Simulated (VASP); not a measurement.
# Cu (P6_3/mmc) in VASP: a series of runs

The runs below take Cu through single point, with PBEsol.

Everything below comes from runs of VASP 6.6.1. Logs are shortened: lines on timing, memory, paths and dates and some standing lists are left out, and cuts for length are marked.

**1. The cell of the first run**

It takes space group P6_3/mmc (No. 194, hexagonal). The conventional cell has a = 2.508 Å, b = 2.508 Å, c = 4.096 Å, α = 90.00°, β = 90.00°, γ = 120.00°. Cu (site symmetry -6m2) has 12 Cu at 2.51 Å within 3.3 Å.

This isn't the form of Cu at room conditions, which is fcc.

**2. Single point, PBEsol**

INCAR reads:

```
PREC = Accurate ; ENCUT = 600
EDIFF = 1E-6 ; ISMEAR = 0
SIGMA = 0.1 ; LREAL = F
LASPH = T ; NELM = 120
ALGO = Normal ; ISIF = 2
LWAVE = F ; LCHARG = F
GGA = PS ; NBANDS = 18
GGA_COMPAT = F
```

KPOINTS reads:

```
Automatic mesh
0
Gamma
  19 19 10
```

POSCAR reads:

```
Cu
1.0
    2.5078896994      0.0000000000      0.0000000000
   -1.2539448497      2.1718961896      0.0000000000
    0.0000000000      0.0000000000      4.0960164146
Cu
2
Direct
    0.3333333333      0.6666666667      0.2500000000
    0.6666666667      0.3333333333      0.7500000000
```

Potentials or basis: VASP PAW PBE potentials, release 64 (Cu).

The run is started by

```sh
$ cat potpaw_PBE.64/Cu/POTCAR > POTCAR
$ mpirun -np 1 vasp_std > vasp.out
```

OUTCAR:

```text
PREC = Accurate
   ENCUT = 600
   EDIFF = 1E-6
   ISMEAR = 0
   LREAL = F
   LASPH = T
   NELM = 120
   ISIF = 2
   GGA = PS

 ion  position               nearest neighbor table
   1  0.333  0.667  0.250-   2 2.51   2 2.51   2 2.51   2 2.51   2 2.51   2 2.51
   2  0.667  0.333  0.750-   1 2.51   1 2.51   1 2.51   1 2.51   1 2.51   1 2.51

  LATTYP: Found a hexagonal cell.
 ALAT       =     2.5078896994
 C/A-ratio  =     1.6332522182

  Lattice vectors:

 A1 = (   2.5078896994,   0.0000000000,   0.0000000000)
 A2 = (  -1.2539448497,   2.1718961896,   0.0000000000)
 A3 = (   0.0000000000,   0.0000000000,   4.0960164146)

Analysis of symmetry for initial positions (statically):
=====================================================================
 Subroutine PRICEL returns:
 Original cell was already a primitive cell.

 Routine SETGRP: Setting up the symmetry group for a
 hexagonal supercell.

 Subroutine GETGRP returns: Found 24 space group operations
 (whereof 12 operations were pure point group operations)
 out of a pool of 24 trial point group operations.

The static configuration has the point symmetry D_3d.
 The point group associated with its full space group is D_6h.

Analysis of symmetry for dynamics (positions and initial velocities):
=====================================================================
 Subroutine PRICEL returns:
 Original cell was already a primitive cell.

 Routine SETGRP: Setting up the symmetry group for a
 hexagonal supercell.

 Subroutine GETGRP returns: Found 24 space group operations
 (whereof 12 operations were pure point group operations)
 out of a pool of 24 trial point group operations.

The dynamic configuration has the point symmetry D_3d.
 The point group associated with its full space group is D_6h.

 Subroutine INISYM returns: Found 24 space group operations
 (whereof 12 operations are pure point group operations),
 and found     1 'primitive' translations

----------------------------------------------------------------------------------------

                                     Primitive cell

  volume of cell :      22.3105

  direct lattice vectors                    reciprocal lattice vectors
     2.507889699  0.000000000  0.000000000     0.398741619  0.230213581  0.000000000
    -1.253944850  2.171896190  0.000000000     0.000000000  0.460427163  0.000000000
     0.000000000  0.000000000  4.096016415     0.000000000  0.000000000  0.244139647

  length of vectors
     2.507889699  2.507889699  4.096016415     0.460427163  0.460427163  0.244139647

  position of ions in fractional coordinates (direct lattice)
     0.333333333  0.666666667  0.250000000
     0.666666667  0.333333333  0.750000000

  ion indices of the primitive-cell ions
   primitive index   ion index
                 1           1
                 2           2

----------------------------------------------------------------------------------------

 KPOINTS: Automatic mesh

Automatic generation of k-mesh.
 Grid dimensions read from file:
 generate k-points for:   19   19   10

 Generating k-lattice:

  Cartesian coordinates                     Fractional coordinates (reciprocal lattice)
     0.020986401  0.012116504  0.000000000     0.052631579 -0.000000000  0.000000000
     0.000000000  0.024233009  0.000000000     0.000000000  0.052631579  0.000000000
     0.000000000  0.000000000  0.024413965     0.000000000  0.000000000  0.100000000

  Length of vectors
     0.024233009  0.024233009  0.024413965

  Shift w.r.t. Gamma in fractional coordinates (k-lattice)
     0.000000000  0.000000000  0.000000000

 Subroutine IBZKPT returns following result:
 ===========================================

 Found    240 irreducible k-points:

 Following reciprocal coordinates:
            Coordinates               Weight
  0.000000  0.000000  0.000000      1.000000
  0.052632  0.000000  0.000000      6.000000
  0.105263  0.000000  0.000000      6.000000
  0.157895  0.000000  0.000000      6.000000
  0.210526 -0.000000  0.000000      6.000000
  0.263158  0.000000  0.000000      6.000000
[... 16 lines left out ...]
  0.263158  0.105263  0.000000     12.000000
  0.315789  0.105263  0.000000     12.000000
 [... further k-points ...]
   k-points           NKPTS =    240   k-points in BZ     NKDIM =    240   number of bands    NBANDS=     18
   number of dos      NEDOS =    301   number of ions     NIONS =      2
   total plane-waves  NPLWV =  14400
   dimension x,y,z NGX =    20 NGY =   20 NGZ =   36
   dimension x,y,z NGXF=    40 NGYF=   40 NGZF=   72
   ions per type =               2
   NGX,Y,Z   is equivalent  to a cutoff of  13.26, 13.26, 14.61 a.u.
   NGXF,Y,Z  is equivalent  to a cutoff of  26.52, 26.52, 29.22 a.u.
 SYSTEM =  unknown system
   PREC   = accura    normal or accurate (medium, high low for compatibility)
   ISTART =      0    job   : 0-new  1-cont  2-samecut
   ICHARG =      2    charge: 1-file 2-atom 10-const
   ISPIN  =      1    spin polarized calculation?
   LNONCOLLINEAR =      F non collinear calculations
   LSORBIT =      F    spin-orbit coupling
   LASPH  =      T    aspherical Exc in radial PAW
   ENCUT  =  600.0 eV  44.10 Ry    6.64 a.u.   5.01  5.01  8.18*2*pi/ulx,y,z
   NELM   =    120;   NELMIN=  2; NELMDL= -5     # of ELM steps
   EDIFF  = 0.1E-05   stopping-criterion for ELM
   LREAL  =      F    real-space projection
   EDIFFG = 0.1E-04   stopping-criterion for IOM
   NSW    =      0    number of steps for IOM
   IBRION =     -1    ionic relax: 0-MD 1-quasi-New 2-CG
   NFREE  =      0    steps in history (QN), initial steepest desc. (CG)
   ISIF   =      2    stress and relaxation
   ISYM   =      2    0-nonsym 1-usesym 2-fastsym
   POTIM  = 0.5000    time-step for ionic-motion
   TEBEG  =    0.0;   TEEND  =   0.0 temperature during run
   PSTRESS=    0.0 pullay stress
   NELECT =      22.0000    total number of electrons
   NUPDOWN=      -1.0000    fix difference up-down
   EMIN   =  10.00;   EMAX   =-10.00  energy-range for DOS
   EFERMI =   0.00;   METHOD = LEGACY
   ISMEAR =     0;   SIGMA  =   0.10  broadening in eV -4-tet -1-fermi 0-gaus
   EFERMI_NEDOS =   21; number of points for ismear=-14 and -15
   IALGO  =     38    algorithm
   IMIX   =      4    mixing-type and parameters
     AMIX     =   0.40;   BMIX     =  1.00
     AMIX_MAG =   1.60;   BMIX_MAG =  1.00
  volume/ion in A,a.u.               =      11.16        75.28
  Fermi-wavevector in a.u.,A,eV,Ry     =   1.629469  3.079249 36.125753  2.655168
  Thomas-Fermi vector in A             =   2.721930
   LORBIT       =      0    0 simple, 1 ext, 2 COOP (PROOUT), +10 PAW based schemes
   GGA     = PS    functional components
   LHFCALC =     F    Hartree Fock is set to
   AEXX    =    0.0000 exact exchange contribution
   IVDW    =     0    specifies the selected vdW correction
   LEPSILON=     F    determine dielectric tensor
   LRPA    =     F    only Hartree local field effects (RPA)
 non-spin polarized calculation
 Gauss-broadening in eV      SIGMA  =   0.10
  energy-cutoff  :      600.00
  volume of cell :       22.31
 maximum number of plane-waves:       768
 NGX is ok and might be reduce to    20

 number of electron      21.9999991 magnetization

 Free energy of the ion-electron system (eV)
  ---------------------------------------------------
  ext. energy  EPLUGINS =         0.00000000
  ---------------------------------------------------
  free energy    TOTEN  =        -8.59885508 eV

  energy without entropy =       -8.59627940  energy(sigma->0) =       -8.59756724

 E-fermi :   8.1728     XC(G=0): -13.2444

 val. band max:        8.1465302518   @ k =   0.1579   0.1579   0.3000
 cond. band min:       8.1796174223   @ k =   0.4737   0.0526   0.1000
 fundamental gap:      0.0330871704
 Fermi energy:         8.1728275953

 k-point     1 :       0.0000    0.0000    0.0000
  band No.  band energies     occupation
      1      -1.7074      2.00000
      2       2.6965      2.00000
      3       4.9127      2.00000
      4       4.9733      2.00000
      5       4.9733      2.00000
      6       5.2016      2.00000
[... 10 lines left out ...]
     17      32.3386      0.00000
     18      32.3393      0.00000

 k-point     2 :       0.0526    0.0000    0.0000
  band No.  band energies     occupation
      1      -1.6138      2.00000
      2       2.7521      2.00000
      3       4.8428      2.00000
      4       5.0089      2.00000
      5       5.0338      2.00000
      6       5.1833      2.00000
[... 10 lines left out ...]
     17      32.8694      0.00000
     18      32.9507      0.00000

 k-point     3 :       0.1053    0.0000    0.0000
  band No.  band energies     occupation
      1      -1.3355      2.00000
      2       2.9095      2.00000
      3       4.7281      2.00000
      4       5.0937      2.00000
      5       5.1134      2.00000
      6       5.1668      2.00000
[... 10 lines left out ...]
     17      32.8064      0.00000
     18      33.5906      0.00000

 k-point     4 :       0.1579    0.0000    0.0000
  band No.  band energies     occupation
      1      -0.8808      2.00000
      2       3.1372      2.00000
      3       4.5959      2.00000
      4       4.8225      2.00000
      5       5.0308      2.00000
      6       5.2789      2.00000
[... 10 lines left out ...]
     17      30.8119      0.00000
     18      32.7537      0.00000

 k-point     5 :       0.2105   -0.0000    0.0000
  band No.  band energies     occupation
      1      -0.2661      2.00000
      2       3.3716      2.00000
      3       4.4320      2.00000
      4       4.4785      2.00000
      5       4.9554      2.00000
      6       5.2530      2.00000
[... 10 lines left out ...]
     17      28.4805      0.00000
     18      30.7899      0.00000

 k-point     6 :       0.2632    0.0000    0.0000
  band No.  band energies     occupation
      1       0.4779      2.00000
      2       3.5148      2.00000
      3       4.1101      2.00000
      4       4.4249      2.00000
      5       4.9256      2.00000
      6       5.1517      2.00000
[... 10 lines left out ...]
     17      26.6395      0.00000
     18      29.2824      0.00000

 k-point     7 :       0.3158    0.0000    0.0000
  band No.  band energies     occupation
      1       1.2920      2.00000
      2       3.5146      2.00000
      3       3.8585      2.00000
      4       4.4469      2.00000
      5       4.9820      2.00000
      6       5.0589      2.00000
[... 10 lines left out ...]
     17      24.8364      0.00000
     18      28.5283      0.00000

 k-point     8 :       0.3684    0.0000    0.0000
  band No.  band energies     occupation
      1       2.0657      2.00000
      2       3.4316      2.00000
      3       3.6746      2.00000
      4       4.5327      2.00000
      5       4.9822      2.00000
      6       5.0925      2.00000
[... 10 lines left out ...]
     17      22.9010      0.00000
     18      28.1571      0.00000
[... 229 lines left out ...]
     17      20.9142      0.00000
     18      28.7254      0.00000

 k-point    20 :       0.1053    0.1053    0.0000
  band No.  band energies     occupation
      1      -0.6129      2.00000
      2       3.2643      2.00000
      3       4.5054      2.00000
      4       4.6552      2.00000
      5       5.0246      2.00000
      6       5.2110      2.00000
[... 10 lines left out ...]
     17      31.1205      0.00000
     18      31.2898      0.00000

 k-point    21 :       0.1579    0.1053    0.0000
  band No.  band energies     occupation
      1      -0.0073      2.00000
      2       3.4895      2.00000
      3       4.3382      2.00000
      4       4.3666      2.00000
      5       4.9685      2.00000
      6       5.0937      2.00000
[... 10 lines left out ...]
     17      29.6201      0.00000
     18      30.0502      0.00000

 k-point    22 :       0.2105    0.1053    0.0000
  band No.  band energies     occupation
      1       0.7245      2.00000
      2       3.6383      2.00000
      3       4.0666      2.00000
      4       4.2776      2.00000
      5       4.9502      2.00000
      6       4.9928      2.00000
[... 10 lines left out ...]
     17      27.4654      0.00000
     18      29.2243      0.00000

 k-point    23 :       0.2632    0.1053    0.0000
  band No.  band energies     occupation
      1       1.5229      2.00000
      2       3.6363      2.00000
      3       3.8504      2.00000
      4       4.2853      2.00000
      5       4.9147      2.00000
      6       5.0039      2.00000
[... 10 lines left out ...]
     17      25.2966      0.00000
     18      28.5528      0.00000

 k-point    24 :       0.3158    0.1053    0.0000
  band No.  band energies     occupation
      1       2.2766      2.00000
      2       3.5460      2.00000
      3       3.6908      2.00000
      4       4.3659      2.00000
      5       4.8645      2.00000
      6       5.1090      2.00000
[... 10 lines left out ...]
     17      23.2549      0.00000
     18      28.0416      0.00000

 [... further k-points ...]
[... 5 lines left out ...]
  --------------------------------------------------------------------------------------
  -------------------------------------------------------------------------------------
  Total        0.3607273      0.3607273      0.6616593      0.0000000     -0.0000000      0.0000000
  in kB       25.9048128     25.9048128     47.5155582      0.0000000     -0.0000000      0.0000000
  external PRESSURE =      33.1083946 kB  Pullay stress =       0.0000000 kB

 VOLUME and BASIS-vectors are now :
 -----------------------------------------------------------------------------
  energy-cutoff  :      600.00
  volume of cell :       22.31
      direct lattice vectors                 reciprocal lattice vectors
     2.507889699  0.000000000  0.000000000     0.398741619  0.230213581  0.000000000
    -1.253944850  2.171896190  0.000000000     0.000000000  0.460427163  0.000000000
     0.000000000  0.000000000  4.096016415     0.000000000  0.000000000  0.244139647

 POSITION                                       TOTAL-FORCE (eV/Angst)
 -----------------------------------------------------------------------------------
     -0.00000      1.44793      1.02400        -0.000000     -0.000000      0.000000
      1.25394      0.72397      3.07201         0.000000      0.000000      0.000000
 -----------------------------------------------------------------------------------
    total drift:                               -0.000000      0.000000     -0.000000

  FREE ENERGIE OF THE ION-ELECTRON SYSTEM (eV)
  ---------------------------------------------------
  free  energy   TOTEN  =        -8.5988550832 eV

  energy  without entropy=       -8.5962793956  energy(sigma->0) =       -8.59756724
```

It took 61 s on 1 thread of Intel Xeon 8481C, shared host; peak memory 0.21 GiB.

Results:

| Item | Value |
| --- | --- |
| Free energy | -8.5989 eV |
| Pressure | 3.3 GPa |
| Band gap on the k mesh | zero (bands 11 and 12 overlap by 5.84 eV) |

Levels at points of the mesh, in eV from the Fermi level:
```csv
k point,band 8,band 9,band 10,band 11,band 12,band 13,band 14,band 15
"(0.00, 0.00, 0.00)",-2.65,-2.65,-1.84,-1.84,-1.25,3.98,21.75,22.53
"(0.00, 0.00, 0.50)",-3.24,-2.08,-2.08,-2.08,-2.08,12.85,12.85,22.47
```

Caveat: the cell stands under pressure; the PAW data sets were made with another functional, which shifts forces and pressure a little.

**3. Single point, PBEsol**

This run uses another cell than the first one, of 11.50 Å³/atom.

INCAR reads:

```
SYSTEM = Cu
ALGO = Normal
EDIFF = 1E-6
ENCUT = 600
GGA = PS
GGA_COMPAT = .False.
ISIF = 2
ISMEAR = 0
LASPH = .True.
LCHARG = .False.
LREAL = .False.
LWAVE = .False.
NBANDS = 18
NELM = 120
PREC = Accurate
SIGMA = 0.1
```

KPOINTS reads:

```
k-points
0
Gamma
  18 18 10
  0 0 0
```

POSCAR reads:

```
Cu
1.0
    2.5330963100      0.0000000000      0.0000000000
   -1.2665481550      2.1937257547      0.0000000000
    0.0000000000      0.0000000000      4.1371851672
Cu
2
Direct
    0.3333333333      0.6666666667      0.2500000000
    0.6666666667      0.3333333333      0.7500000000
```

Potentials or basis: VASP PAW PBE potentials, release 64 (Cu).

The run is started by

```sh
$ cat potpaw_PBE.64/Cu/POTCAR > POTCAR
$ mpirun -np 1 vasp_std > vasp.out
```

Run time: 56 s. Hardware: 1 thread of Intel Xeon (Emerald Rapids), shared host; peak memory 0.21 GiB.

It converged, with:

```
Free energy            : -8.5961 eV
Pressure               : -1.6 GPa
Band gap on the k mesh : zero (bands 11 and 12 overlap by 6.07 eV)
```

Levels at points of the mesh, in eV from the Fermi level:
```csv
k point,band 8,band 9,band 10,band 11,band 12,band 13,band 14,band 15
"(0.00, 0.00, 0.00)",-2.47,-2.47,-1.69,-1.69,-1.05,3.94,21.63,22.17
"(0.50, 0.00, 0.00)",-1.59,-1.54,-1.48,0.05,1.66,7.91,8.31,10.88
"(0.00, 0.00, 0.50)",-3.02,-1.92,-1.92,-1.92,-1.92,12.71,12.71,22.33
"(0.50, 0.00, 0.50)",-1.87,-1.52,-1.52,0.50,0.50,5.03,5.03,16.40
```

Caveat: the PAW data sets were made with another functional, which shifts forces and pressure a little.

The gap in the log of VASP goes by the Fermi energy; the results here count the filled bands.